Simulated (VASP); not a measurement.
# CdSe (I-4m2) in VASP: single point with HSE06

Aim: the single point of CdSe with HSE06.

Everything below comes from runs of VASP 6.6.1. Logs are shortened: lines on timing, memory, paths and dates and some standing lists are left out, and cuts for length are marked.

**1. The cell of the first run**

Symmetry: I-4m2, No. 119, tetragonal system. The conventional cell has a = 4.338 Å, b = 4.338 Å, c = 6.381 Å, α = 90.00°, β = 90.00°, γ = 90.00°. Cd (site symmetry -4m2) has 4 Se at 2.69 Å within 3.6 Å. Se (site symmetry -4m2) has 4 Cd at 2.69 Å within 3.6 Å.

**2. Single point, HSE06 (uniaxial z strain +4.0%)**

File POSCAR:

```
CdSe
1.0
    0.0000000000      3.0677809654      3.1904922040
    3.0677809654      0.0000000000      3.1904922040
    3.0677809654      3.0677809654      0.0000000000
Cd Se
1 1
Direct
    0.0000000000      0.0000000000      0.0000000000
    0.2500000000      0.2500000000      0.2500000000
```

File INCAR.step1:

```
  PREC = Accurate
  ENCUT = 520
  EDIFF = 1E-5
  ISMEAR = 0
  SIGMA = 0.01
  LREAL = F
  LASPH = T
  NELM = 60
  ALGO = Normal
  ISIF = 2
  LWAVE = T
  LCHARG = F
  GGA = PE
  NBANDS = 16
  KPAR = 2
```

File INCAR.step2:

```
  PREC = Accurate
  ENCUT = 520
  EDIFF = 1E-6
  ISMEAR = 0
  SIGMA = 0.01
  LREAL = F
  LASPH = T
  NELM = 60
  ALGO = Normal
  ISIF = 2
  LWAVE = F
  LCHARG = F
  GGA = PE
  LHFCALC = T
  HFSCREEN = 0.2079
  PRECFOCK = Normal
  ISTART = 1
  NBANDS = 16
  KPAR = 2
```

File KPOINTS:

```
Automatic mesh
0
Gamma
  6 6 6
```

Potentials or basis: VASP PAW PBE potentials, release 64 (Cd, Se).

Run with:

```sh
$ cat potpaw_PBE.64/Cd/POTCAR potpaw_PBE.64/Se/POTCAR > POTCAR
$ cp INCAR.step1 INCAR
$ mpirun -np 2 vasp_std > vasp.out
$ cp INCAR.step2 INCAR
$ mpirun -np 2 vasp_std > vasp.out
```

OUTCAR:

```text
PREC = Accurate
   ENCUT = 520
   EDIFF = 1E-6
   ISMEAR = 0
   LREAL = F
   LASPH = T
   NELM = 60
   ISIF = 2
   GGA = PE
   LHFCALC = T
   HFSCREEN = 0.2079
   PRECFOCK = Normal
   ISTART = 1

 ion  position               nearest neighbor table
   1  0.000  0.000  0.000-   2 2.69   2 2.69   2 2.69   2 2.69
   2  0.250  0.250  0.250-   1 2.69   1 2.69   1 2.69   1 2.69

  LATTYP: Found a body centered tetragonal cell.
 ALAT       =     4.3384974477
 C/A-ratio  =     1.4707821049

  Lattice vectors:

 A1 = (  -3.0677809654,   0.0000000000,   3.1904922040)
 A2 = (   3.0677809654,   0.0000000000,   3.1904922040)
 A3 = (   0.0000000000,   3.0677809654,  -3.1904922040)

Analysis of symmetry for initial positions (statically):
=====================================================================
 Subroutine PRICEL returns:
 Original cell was already a primitive cell.

 Routine SETGRP: Setting up the symmetry group for a
 body centered tetragonal supercell.

 Subroutine GETGRP returns: Found  8 space group operations
 (whereof  8 operations were pure point group operations)
 out of a pool of 16 trial point group operations.

The static configuration has the point symmetry D_2d.

Analysis of symmetry for dynamics (positions and initial velocities):
=====================================================================
 Subroutine PRICEL returns:
 Original cell was already a primitive cell.

 Routine SETGRP: Setting up the symmetry group for a
 body centered tetragonal supercell.

 Subroutine GETGRP returns: Found  8 space group operations
 (whereof  8 operations were pure point group operations)
 out of a pool of 16 trial point group operations.

The dynamic configuration has the point symmetry D_2d.

 Subroutine INISYM returns: Found  8 space group operations
 (whereof  8 operations are pure point group operations),
 and found     1 'primitive' translations

----------------------------------------------------------------------------------------

                                     Primitive cell

  volume of cell :      60.0532

  direct lattice vectors                    reciprocal lattice vectors
     0.000000000  3.067780965  3.190492204    -0.162984257  0.162984257  0.156715631
     3.067780965  0.000000000  3.190492204     0.162984257 -0.162984257  0.156715631
     3.067780965  3.067780965  0.000000000     0.162984257  0.162984257 -0.156715631

  length of vectors
     4.426118001  4.426118001  4.338497448     0.278724819  0.278724819  0.278724819

  position of ions in fractional coordinates (direct lattice)
     0.000000000  0.000000000  0.000000000
     0.250000000  0.250000000  0.250000000

  ion indices of the primitive-cell ions
   primitive index   ion index
                 1           1
                 2           2

----------------------------------------------------------------------------------------

 KPOINTS: Automatic mesh

Automatic generation of k-mesh.
 Grid dimensions read from file:
 generate k-points for:    6    6    6

 Generating k-lattice:

  Cartesian coordinates                     Fractional coordinates (reciprocal lattice)
    -0.027164043  0.027164043  0.026119272     0.166666667  0.000000000  0.000000000
     0.027164043 -0.027164043  0.026119272     0.000000000  0.166666667  0.000000000
     0.027164043  0.027164043 -0.026119272    -0.000000000 -0.000000000  0.166666667

  Length of vectors
     0.046454137  0.046454137  0.046454137

  Shift w.r.t. Gamma in fractional coordinates (k-lattice)
     0.000000000  0.000000000  0.000000000

 Subroutine IBZKPT returns following result:
 ===========================================

 Found     30 irreducible k-points:

 Following reciprocal coordinates:
            Coordinates               Weight
  0.000000  0.000000  0.000000      1.000000
  0.166667  0.000000  0.000000      8.000000
  0.333333  0.000000  0.000000      8.000000
  0.500000  0.000000  0.000000      4.000000
  0.166667  0.166667  0.000000      2.000000
  0.333333  0.166667  0.000000      8.000000
[... 16 lines left out ...]
  0.333333  0.000000  0.333333      4.000000
  0.500000  0.000000  0.333333     16.000000
 [... further k-points ...]
   k-points           NKPTS =     30   k-points in BZ     NKDIM =    216   number of bands    NBANDS=     16
   number of dos      NEDOS =    301   number of ions     NIONS =      2
   total plane-waves  NPLWV =  41472
   dimension x,y,z NGX =    36 NGY =   36 NGZ =   32
   dimension x,y,z NGXF=    72 NGYF=   72 NGZF=   64
   ions per type =               1   1
   NGX,Y,Z   is equivalent  to a cutoff of  13.52, 13.52, 12.26 a.u.
   NGXF,Y,Z  is equivalent  to a cutoff of  27.04, 27.04, 24.52 a.u.
 SYSTEM =  unknown system
   PREC   = accura    normal or accurate (medium, high low for compatibility)
   ISTART =      1    job   : 0-new  1-cont  2-samecut
   ICHARG =      0    charge: 1-file 2-atom 10-const
   ISPIN  =      1    spin polarized calculation?
   LNONCOLLINEAR =      F non collinear calculations
   LSORBIT =      F    spin-orbit coupling
   LASPH  =      T    aspherical Exc in radial PAW
   ENCUT  =  520.0 eV  38.22 Ry    6.18 a.u.   8.23  8.23  8.07*2*pi/ulx,y,z
   NELM   =     60;   NELMIN=  2; NELMDL=  0     # of ELM steps
   EDIFF  = 0.1E-05   stopping-criterion for ELM
   LREAL  =      F    real-space projection
   EDIFFG = 0.1E-04   stopping-criterion for IOM
   NSW    =      0    number of steps for IOM
   IBRION =     -1    ionic relax: 0-MD 1-quasi-New 2-CG
   NFREE  =      0    steps in history (QN), initial steepest desc. (CG)
   ISIF   =      2    stress and relaxation
   ISYM   =      3    0-nonsym 1-usesym 2-fastsym
   POTIM  = 0.5000    time-step for ionic-motion
   TEBEG  =    0.0;   TEEND  =   0.0 temperature during run
   PSTRESS=    0.0 pullay stress
   NELECT =      18.0000    total number of electrons
   NUPDOWN=      -1.0000    fix difference up-down
   EMIN   =  10.00;   EMAX   =-10.00  energy-range for DOS
   EFERMI =   0.00;   METHOD = LEGACY
   ISMEAR =     0;   SIGMA  =   0.01  broadening in eV -4-tet -1-fermi 0-gaus
   EFERMI_NEDOS =   21; number of points for ismear=-14 and -15
   IALGO  =     38    algorithm
   IMIX   =      1    mixing-type and parameters
     AMIX     =   0.40;   BMIX     =  1.00
     AMIX_MAG =   1.60;   BMIX_MAG =  1.00
  volume/ion in A,a.u.               =      30.03       202.63
  Fermi-wavevector in a.u.,A,eV,Ry     =   1.095604  2.070391 16.331722  1.200348
  Thomas-Fermi vector in A             =   2.231930
   LORBIT       =      0    0 simple, 1 ext, 2 COOP (PROOUT), +10 PAW based schemes
   GGA     = PE    functional components
   LHFCALC =     T    Hartree Fock is set to
   PRECFOCK=normal    Normal, Fast or Accurate (Low or Medium for compatibility)
   ENCUT4O =  -1.0   cutoff for four orbital integrals eV
   NKREDX  =     1    reduce k-point grid by
   NKREDY  =     1    reduce k-point grid by
   NKREDZ  =     1    reduce k-point grid by
   AEXX    =    0.2500 exact exchange contribution
   HFSCREEN=    0.2079 screening length (either q_TF or 0.3 A-1)
   HFSCREENC=   0.2079 screening length for correlation (either q_TF or 0.3 A-1)
   ENCUTFOCK=  -1.0 apply spherical cutoff to Coloumb kernel
   IVDW    =     0    specifies the selected vdW correction
   LEPSILON=     F    determine dielectric tensor
   LRPA    =     F    only Hartree local field effects (RPA)
 non-spin polarized calculation
 Gauss-broadening in eV      SIGMA  =   0.01
  energy-cutoff  :      520.00
  volume of cell :       60.05
 maximum number of plane-waves:      1630
 NGX is ok and might be reduce to    36

 number of electron      18.0000000 magnetization

 Free energy of the ion-electron system (eV)
  ---------------------------------------------------
  ext. energy  EPLUGINS =         0.00000000
  ---------------------------------------------------
  free energy    TOTEN  =        -6.83441283 eV

  energy without entropy =       -6.83441283  energy(sigma->0) =       -6.83441283

 E-fermi :  -0.0431     XC(G=0):  -7.1608

 val. band max:       -0.1006229479   @ k =   0.0000   0.0000   0.0000
 cond. band min:       1.2390247122   @ k =   0.0000   0.0000   0.0000
 fundamental gap:      1.3396476601
 Fermi energy:        -0.0431486606

 k-point     1 :       0.0000    0.0000    0.0000
  band No.  band energies     occupation
      1     -13.4745      2.00000
      2      -9.1140      2.00000
      3      -9.0977      2.00000
      4      -9.0977      2.00000
      5      -8.7967      2.00000
      6      -8.7934      2.00000
[... 8 lines left out ...]
     15      11.5877      0.00000
     16      12.2359      0.00000

 k-point     2 :       0.1667    0.0000    0.0000
  band No.  band energies     occupation
      1     -13.3879      2.00000
      2      -9.0860      2.00000
      3      -9.0743      2.00000
      4      -9.0123      2.00000
      5      -8.7956      2.00000
      6      -8.7953      2.00000
[... 8 lines left out ...]
     15      11.1261      0.00000
     16      11.3935      0.00000

 k-point     3 :       0.3333    0.0000    0.0000
  band No.  band energies     occupation
      1     -13.2143      2.00000
      2      -9.0472      2.00000
      3      -9.0338      2.00000
      4      -8.7921      2.00000
      5      -8.7877      2.00000
      6      -8.7309      2.00000
[... 8 lines left out ...]
     15      11.3933      0.00000
     16      11.4526      0.00000

 k-point     4 :       0.5000    0.0000    0.0000
  band No.  band energies     occupation
      1     -13.1280      2.00000
      2      -9.0332      2.00000
      3      -9.0183      2.00000
      4      -8.7849      2.00000
      5      -8.7724      2.00000
      6      -8.5122      2.00000
[... 8 lines left out ...]
     15      12.8969      0.00000
     16      13.0981      0.00000
[... 324 lines left out ...]
 k-point    22 :      -0.3333    0.5000    0.1667
  band No.  band energies     occupation
      1     -13.0294      2.00000
      2      -8.9395      2.00000
      3      -8.9379      2.00000
      4      -8.8391      2.00000
      5      -8.7781      2.00000
      6      -8.3844      2.00000
[... 8 lines left out ...]
     15      13.6142      0.00000
     16      13.8058      0.00000

 k-point    23 :       0.3333    0.0000    0.3333
  band No.  band energies     occupation
      1     -13.1261      2.00000
      2      -8.9655      2.00000
      3      -8.9435      2.00000
      4      -8.9121      2.00000
      5      -8.7616      2.00000
      6      -8.6474      2.00000
[... 8 lines left out ...]
     15      12.6815      0.00000
     16      14.9008      0.00000

 k-point    24 :       0.5000    0.0000    0.3333
  band No.  band energies     occupation
      1     -13.0432      2.00000
      2      -8.9586      2.00000
      3      -8.9250      2.00000
      4      -8.8756      2.00000
      5      -8.7598      2.00000
      6      -8.4395      2.00000
[... 8 lines left out ...]
     15      13.2602      0.00000
     16      14.0422      0.00000

 [... further k-points ...]

------------------------ aborting loop because EDIFF is reached ----------------------------------------

  FORCE on cell =-STRESS in cart. coord.  units (eV):
  Direction    XX          YY          ZZ          XY          YZ          ZX
  --------------------------------------------------------------------------------------
  -------------------------------------------------------------------------------------
  Total       -0.4669290     -0.4669290     -0.7949818      0.0000000      0.0000000      0.0000000
  in kB      -12.4573316    -12.4573316    -21.2095480      0.0000000      0.0000000      0.0000000
  external PRESSURE =     -15.3747371 kB  Pullay stress =       0.0000000 kB

 VOLUME and BASIS-vectors are now :
 -----------------------------------------------------------------------------
  energy-cutoff  :      520.00
  volume of cell :       60.05
      direct lattice vectors                 reciprocal lattice vectors
     0.000000000  3.067780965  3.190492204    -0.162984257  0.162984257  0.156715631
     3.067780965  0.000000000  3.190492204     0.162984257 -0.162984257  0.156715631
     3.067780965  3.067780965  0.000000000     0.162984257  0.162984257 -0.156715631

 POSITION                                       TOTAL-FORCE (eV/Angst)
 -----------------------------------------------------------------------------------
      0.00000      0.00000      0.00000        -0.000000      0.000000      0.000000
      1.53389      1.53389      1.59525         0.000000     -0.000000     -0.000000
 -----------------------------------------------------------------------------------
    total drift:                               -0.000000     -0.000000      0.000008

  FREE ENERGIE OF THE ION-ELECTRON SYSTEM (eV)
  ---------------------------------------------------
  free  energy   TOTEN  =        -6.8344128334 eV

  energy  without entropy=       -6.8344128334  energy(sigma->0) =       -6.83441283
```

Run time: 1.6 h. Hardware: 2 MPI ranks of Intel Xeon Platinum 8375C at 2.90GHz (Ice Lake), shared host; peak memory 0.33 GiB.

What came out:

```yaml
Free_energy: -6.8344 eV
Pressure: -1.5 GPa
Band_gap_on_the_k_mesh: 1.34 eV
```

Stress tensor (GPa, compression positive):
```
-1.25  0.00  0.00
 0.00 -1.25  0.00
 0.00  0.00 -2.12
```

Levels at points of the mesh, in eV from the valence-band top:
```tsv
k point	band 7	band 8	band 9	band 10	band 11	band 12
(0.00, 0.00, 0.00)	-0.13	0.00	0.00	1.34	6.92	6.92
(0.50, 0.00, 0.00)	-4.32	-0.84	-0.66	3.22	7.27	7.54
(0.50, 0.50, 0.00)	-4.21	-1.68	-1.68	4.10	4.84	9.71
(0.50, 0.00, 0.50)	-4.00	-1.88	-1.81	3.98	4.51	10.05
```

Caveat: the cell differs from its parent crystal (uniaxial z strain +4.0%); the structure was generated, so it needn't be the stable form of CdSe; the PAW data sets were made with another functional, which shifts forces and pressure a little.
